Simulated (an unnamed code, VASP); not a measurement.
Two plane-wave programs on LiNbO3

```
Li Nb O
1.0
     2.61355    1.50893    4.60089
    -2.61355    1.50893    4.60089
     0.00000   -3.01786    4.60089
Li Nb O
2 2 6
Cartesian
  0.0000 0.0000 10.3520
  0.0000 0.0000 3.4507
  0.0000 0.0000 0.0000
  0.0000 0.0000 6.9013
  -0.6217 1.5089 8.0516
  1.6176 -0.2161 8.0516
  0.6217 -1.5089 5.7511
  0.9959 1.2929 5.7511
  -1.6176 0.2161 5.7511
  -0.9959 -1.2929 8.0516
```

Alike in both runs: task relaxation of cell and atoms; functional PBE; k mesh 6 × 6 × 6; occupations gaussian, width 0.02 eV; no spin polarisation.

```csv
,VASP,unnamed code
version,VASP 6.6.1,unnamed code
potentials or method,"VASP PAW PBE potentials, release 64 (Li_sv, Nb_sv, O)","scalar-relativistic, plane waves, PAW"
plane-wave cutoff (eV),750,420
valence electrons in the cell,68,68
```

|  | VASP | unnamed code | unnamed code less VASP |
| --- | --- | --- | --- |
| gap on the k mesh at the Fermi level, each at its own relaxed structure (eV) | 2.50 | 2.51 | +0.005 |
| relaxed volume (Å³/atom) | 10.84 | 10.86 | +0.026 |
| relaxed length of the cell vector where the two differ most in proportion (Å) | 5.493 | 5.499 | +0.0063 |

Cost of the runs:

|  | VASP | unnamed code |
| --- | --- | --- |
| wall time | not given | 20 s |
| run on | 1 core | 1 thread |
| processor | virtual AMD Turin | Intel Xeon 6975P-C (Granite Rapids) |
| launch command | `mpirun -np 1 vasp_std > vasp.out` | `dft run input.yaml --threads 1 --pin off --max-ram 2560MiB --backend cpu --events-out ev --progress --plain --runs-dir out` |

Each time is that of a single run on a shared host, so it is rough. The unnamed code's time covers its whole relaxation, of 5 steps. The unnamed code was a development build. These times show the scale of the cost.
